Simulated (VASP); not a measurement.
# TiCo2 in VASP: a series of runs, part 2 of 2

VASP 6.6.1. Earlier steps stand in the parts before.

**3. Single point, PBEsol (biaxial strain in the a-b plane: +2.0 %, then relaxed in part)**

File INCAR:

```
  ALGO = Fast
  EDIFF = 1E-6
  ENCUT = 520
  GGA = PS
  ISIF = 2
  ISMEAR = 0
  LASPH = True
  LCHARG = False
  LREAL = False
  LWAVE = False
  NBANDS = 39
  NELM = 100
  PREC = Accurate
  SIGMA = 0.1
```

File KPOINTS:

```
k-points
0
Gamma
  10 10 10
```

File POSCAR:

```
TiCo2
1.0
    0.0000000000      3.3418446744      3.3418446744
    3.3418446744      0.0000000000      3.3418446744
    3.2701486249      3.2701486249      0.0716960495
Ti Co
2 4
Direct
    0.4992904951      0.4992904951      0.5021285146
    0.7507095049      0.7507095049      0.7478714854
    0.1250000000      0.1250000000      0.1250000000
    0.6250000000      0.1250000000      0.1250000000
    0.1250000000      0.1250000000      0.6250000000
    0.1250000000      0.6250000000      0.1250000000
```

Potentials or basis: VASP PAW PBE potentials, release 64 (Ti_sv, Co).

On the command line:

```console
cat potpaw_PBE.64/Ti_sv/POTCAR potpaw_PBE.64/Co/POTCAR > POTCAR
mpirun -np 1 vasp_std > vasp.out
```

OUTCAR:

```text
EDIFF = 1E-6
   ENCUT = 520
   GGA = PS
   ISIF = 2
   ISMEAR = 0
   LASPH = True
   LREAL = False
   NELM = 100
   PREC = Accurate

 ion  position               nearest neighbor table
   1  0.499  0.499  0.502-   3 2.70   4 2.70   6 2.70   4 2.75   6 2.75   3 2.75   3 2.75   4 2.75
                             6 2.75   5 2.77   5 2.77   5 2.77   2 2.82   2 2.88   2 2.88   2 2.88
   2  0.751  0.751  0.748-   3 2.70   4 2.70   6 2.70   6 2.75   4 2.75   3 2.75   3 2.75   4 2.75
                             6 2.75   5 2.77   5 2.77   5 2.77   1 2.82   1 2.88   1 2.88   1 2.88
   3  0.125  0.125  0.125-   5 2.31   5 2.31   6 2.36   4 2.36   6 2.36   4 2.36   1 2.70   2 2.70
                             1 2.75   2 2.75   1 2.75   2 2.75
   4  0.625  0.125  0.125-   5 2.31   5 2.31   6 2.36   3 2.36   3 2.36   6 2.36   1 2.70   2 2.70
                             2 2.75   1 2.75   2 2.75   1 2.75
   5  0.125  0.125  0.625-   3 2.31   3 2.31   4 2.31   6 2.31   6 2.31   4 2.31   1 2.77   2 2.77
                             1 2.77   2 2.77   1 2.77   2 2.77
   6  0.125  0.625  0.125-   5 2.31   5 2.31   3 2.36   4 2.36   3 2.36   4 2.36   1 2.70   2 2.70
                             2 2.75   1 2.75   1 2.75   2 2.75

  LATTYP: Found a trigonal (rhomboedric) cell.
 ALAT       =     4.6252442510
 COS(alpha) =     0.4779607262

  Lattice vectors:

 A1 = (   3.2701486249,  -0.0716960495,  -3.2701486249)
 A2 = (  -0.0716960495,   3.2701486249,  -3.2701486249)
 A3 = (   3.2701486249,   3.2701486249,   0.0716960495)

Analysis of symmetry for initial positions (statically):
=====================================================================
 Subroutine PRICEL returns:
 Original cell was already a primitive cell.

 Routine SETGRP: Setting up the symmetry group for a
 trigonal (rhombohedral) supercell.

 Subroutine GETGRP returns: Found 12 space group operations
 (whereof  6 operations were pure point group operations)
 out of a pool of 12 trial point group operations.

The static configuration has the point symmetry C_3v.
 The point group associated with its full space group is D_3d.

Analysis of symmetry for dynamics (positions and initial velocities):
=====================================================================
 Subroutine PRICEL returns:
 Original cell was already a primitive cell.

 Routine SETGRP: Setting up the symmetry group for a
 trigonal (rhombohedral) supercell.

 Subroutine GETGRP returns: Found 12 space group operations
 (whereof  6 operations were pure point group operations)
 out of a pool of 12 trial point group operations.

The dynamic configuration has the point symmetry C_3v.
 The point group associated with its full space group is D_3d.

 Subroutine INISYM returns: Found 12 space group operations
 (whereof  6 operations are pure point group operations),
 and found     1 'primitive' translations

----------------------------------------------------------------------------------------

                                     Primitive cell

  volume of cell :      72.2409

  direct lattice vectors                    reciprocal lattice vectors
     0.000000000  3.341844674  3.341844674    -0.151276286  0.147959644  0.151276286
     3.341844674  0.000000000  3.341844674     0.147959644 -0.151276286  0.151276286
[... 54 lines left out ...]
  0.400000  0.000000  0.000000      6.000000
  0.500000  0.000000  0.000000      3.000000
[... 16 lines left out ...]
  0.300000  0.300000  0.000000      6.000000
  0.400000  0.300000  0.000000     12.000000
 [... further k-points ...]
   k-points           NKPTS =    116   k-points in BZ     NKDIM =    116   number of bands    NBANDS=     39
   number of dos      NEDOS =    301   number of ions     NIONS =      6
   total plane-waves  NPLWV =  46656
   dimension x,y,z NGX =    36 NGY =   36 NGZ =   36
   dimension x,y,z NGXF=    72 NGYF=   72 NGZF=   72
   ions per type =               2   4
   NGX,Y,Z   is equivalent  to a cutoff of  12.66, 12.66, 12.94 a.u.
   NGXF,Y,Z  is equivalent  to a cutoff of  25.33, 25.33, 25.88 a.u.
 SYSTEM =  unknown system
   PREC   = accura    normal or accurate (medium, high low for compatibility)
   ISTART =      0    job   : 0-new  1-cont  2-samecut
   ICHARG =      2    charge: 1-file 2-atom 10-const
   ISPIN  =      1    spin polarized calculation?
   LNONCOLLINEAR =      F non collinear calculations
   LSORBIT =      F    spin-orbit coupling
   LASPH  =      T    aspherical Exc in radial PAW
   ENCUT  =  520.0 eV  38.22 Ry    6.18 a.u.   8.79  8.79  8.60*2*pi/ulx,y,z
   NELM   =    100;   NELMIN=  2; NELMDL= -5     # of ELM steps
   EDIFF  = 0.1E-05   stopping-criterion for ELM
   LREAL  =      F    real-space projection
   EDIFFG = 0.1E-04   stopping-criterion for IOM
   NSW    =      0    number of steps for IOM
   IBRION =     -1    ionic relax: 0-MD 1-quasi-New 2-CG
   NFREE  =      0    steps in history (QN), initial steepest desc. (CG)
   ISIF   =      2    stress and relaxation
   ISYM   =      2    0-nonsym 1-usesym 2-fastsym
   POTIM  = 0.5000    time-step for ionic-motion
   TEBEG  =    0.0;   TEEND  =   0.0 temperature during run
   PSTRESS=    0.0 pullay stress
   NELECT =      60.0000    total number of electrons
   NUPDOWN=      -1.0000    fix difference up-down
   EMIN   =  10.00;   EMAX   =-10.00  energy-range for DOS
   EFERMI =   0.00;   METHOD = LEGACY
   ISMEAR =     0;   SIGMA  =   0.10  broadening in eV -4-tet -1-fermi 0-gaus
   EFERMI_NEDOS =   21; number of points for ismear=-14 and -15
   IALGO  =     68    algorithm
   IMIX   =      4    mixing-type and parameters
     AMIX     =   0.40;   BMIX     =  1.00
     AMIX_MAG =   1.60;   BMIX_MAG =  1.00
  volume/ion in A,a.u.               =      12.04        81.25
  Fermi-wavevector in a.u.,A,eV,Ry     =   1.538855  2.908014 32.219600  2.368074
  Thomas-Fermi vector in A             =   2.645165
   LORBIT       =      0    0 simple, 1 ext, 2 COOP (PROOUT), +10 PAW based schemes
   GGA     = PS    functional components
   LHFCALC =     F    Hartree Fock is set to
   AEXX    =    0.0000 exact exchange contribution
   IVDW    =     0    specifies the selected vdW correction
   LEPSILON=     F    determine dielectric tensor
   LRPA    =     F    only Hartree local field effects (RPA)
 non-spin polarized calculation
 RMM-DIIS sequential band-by-band and
 Gauss-broadening in eV      SIGMA  =   0.10
  energy-cutoff  :      520.00
  volume of cell :       72.24
 maximum number of plane-waves:      1965
   NGX = 17   NGY = 17   NGZ = 17

 number of electron      59.9999987 magnetization

 Free energy of the ion-electron system (eV)
  ---------------------------------------------------
  ext. energy  EPLUGINS =         0.00000000
  ---------------------------------------------------
  free energy    TOTEN  =       -49.66203686 eV

  energy without entropy =      -49.61910227  energy(sigma->0) =      -49.64056957

 E-fermi :  10.2398     XC(G=0): -13.1734

 val. band max:       10.2329738614   @ k =  -0.2000  -0.4000   0.1000
 cond. band min:      10.2419507289   @ k =   0.5000   0.4000   0.2000
 fundamental gap:      0.0089768675
 Fermi energy:        10.2398185739

 k-point     1 :       0.0000    0.0000    0.0000
  band No.  band energies     occupation
      1     -46.6564      2.00000
      2     -46.5576      2.00000
      3     -23.0694      2.00000
      4     -23.0572      2.00000
      5     -23.0572      2.00000
      6     -22.8574      2.00000
[... 997 lines left out ...]
     38      12.3926      0.00000
     39      12.6343      0.00000

 [... further k-points ...]

------------------------ aborting loop because EDIFF is reached ----------------------------------------

  FORCE on cell =-STRESS in cart. coord.  units (eV):
  Direction    XX          YY          ZZ          XY          YZ          ZX
  --------------------------------------------------------------------------------------
  -------------------------------------------------------------------------------------
  Total       -2.7953978     -2.7953978     -2.7953978      1.2231583     -1.2231583     -1.2231583
  in kB      -61.9970898    -61.9970898    -61.9970898     27.1275361    -27.1275361    -27.1275361
  external PRESSURE =     -61.9970898 kB  Pullay stress =       0.0000000 kB

 VOLUME and BASIS-vectors are now :
 -----------------------------------------------------------------------------
  energy-cutoff  :      520.00
  volume of cell :       72.24
      direct lattice vectors                 reciprocal lattice vectors
     0.000000000  3.341844674  3.341844674    -0.151276286  0.147959644  0.151276286
     3.341844674  0.000000000  3.341844674     0.147959644 -0.151276286  0.151276286
     3.270148625  3.270148625  0.071696049     0.154592928  0.154592928 -0.154592928

 POSITION                                       TOTAL-FORCE (eV/Angst)
 -----------------------------------------------------------------------------------
      3.31059      3.31059      3.37310         0.001277      0.001277     -0.001277
      4.95441      4.95441      5.07113        -0.001277     -0.001277      0.001277
      0.82650      0.82650      0.84442         0.000000      0.000000      0.000000
      0.82650      2.49742      2.51535         0.000000      0.000000      0.000000
      2.46157      2.46157      0.88027         0.000000      0.000000      0.000000
      2.49742      0.82650      2.51535         0.000000      0.000000      0.000000
 -----------------------------------------------------------------------------------
    total drift:                                0.000000      0.000000      0.000000

  FREE ENERGIE OF THE ION-ELECTRON SYSTEM (eV)
  ---------------------------------------------------
  free  energy   TOTEN  =       -49.6620368598 eV

  energy  without entropy=      -49.6191022747  energy(sigma->0) =      -49.64056957
```

OSZICAR:

```text
N       E                     dE             d eps       ncg     rms          rms(c)
DAV:   1     0.590653062136E+03    0.59065E+03   -0.27628E+04  9048   0.206E+03
DAV:   2     0.111825237791E+02   -0.57947E+03   -0.56247E+03  9055   0.501E+02
DAV:   3    -0.521128767842E+02   -0.63295E+02   -0.60231E+02 12837   0.176E+02
[... 30 lines left out ...]
RMM:  34    -0.496620361277E+02   -0.32174E-06   -0.11386E-05  7813   0.180E-02    0.248E-04
RMM:  35    -0.496620363911E+02   -0.26341E-06   -0.10786E-05  7714   0.178E-02    0.254E-04
RMM:  36    -0.496620366047E+02   -0.21358E-06   -0.10381E-05  7656   0.177E-02    0.253E-04
RMM:  37    -0.496620367896E+02   -0.18491E-06   -0.10101E-05  7628   0.175E-02    0.250E-04
RMM:  38    -0.496620368598E+02   -0.70126E-07   -0.89876E-06  7344   0.173E-02
   1 F= -.49662037E+02 E0= -.49640570E+02  d E =-.429346E-01
```

stdout:

```text
POSCAR found type information on POSCAR TiCo
 POSCAR found :  2 types and       6 ions
 scaLAPACK will be used
 -----------------------------------------------------------------------------
|                                                                             |
|                                                                             |
[... 19 lines left out ...]
WARNING in EDDRMM: call to ZHEGV failed, returncode =   8  4     12
WARNING in EDDRMM: call to ZHEGV failed, returncode =   8  4     37
WARNING in EDDRMM: call to ZHEGV failed, returncode =   8  4     35
WARNING in EDDRMM: call to ZHEGV failed, returncode =   6  3     28
WARNING in EDDRMM: call to ZHEGV failed, returncode =   6  3     10
WARNING in EDDRMM: call to ZHEGV failed, returncode =   8  4     10
WARNING in EDDRMM: call to ZHEGV failed, returncode =   6  3     36
WARNING in EDDRMM: call to ZHEGV failed, returncode =   6  3     33
```

Run time: 29 min. Hardware: 1 thread of Intel Xeon 8259CL, shared host; peak memory 0.4 GiB.

What came out:

- Free energy: -49.6620 eV
- Pressure: -6.2 GPa
- Band gap on the k mesh: zero (bands 30 and 31 overlap by 0.72 eV)

Forces on the atoms (eV/Å):
```
Ti   0.001  0.001 -0.001
Ti  -0.001 -0.001  0.001
Co   0.000  0.000  0.000
Co   0.000  0.000  0.000
Co   0.000  0.000  0.000
Co   0.000  0.000  0.000
```

Stress tensor (GPa, compression positive):
```
-6.20  2.71 -2.71
 2.71 -6.20 -2.71
-2.71 -2.71 -6.20
```

Caveat: the cell differs from its parent crystal (biaxial strain in the a-b plane: +2.0 %, then relaxed in part); the cell stands under tension; the PAW data sets were made with another functional, which shifts forces and pressure a little; the run has no spin polarisation. Spin polarisation is off, so any magnetic state and its effect on volume and gap are missing.
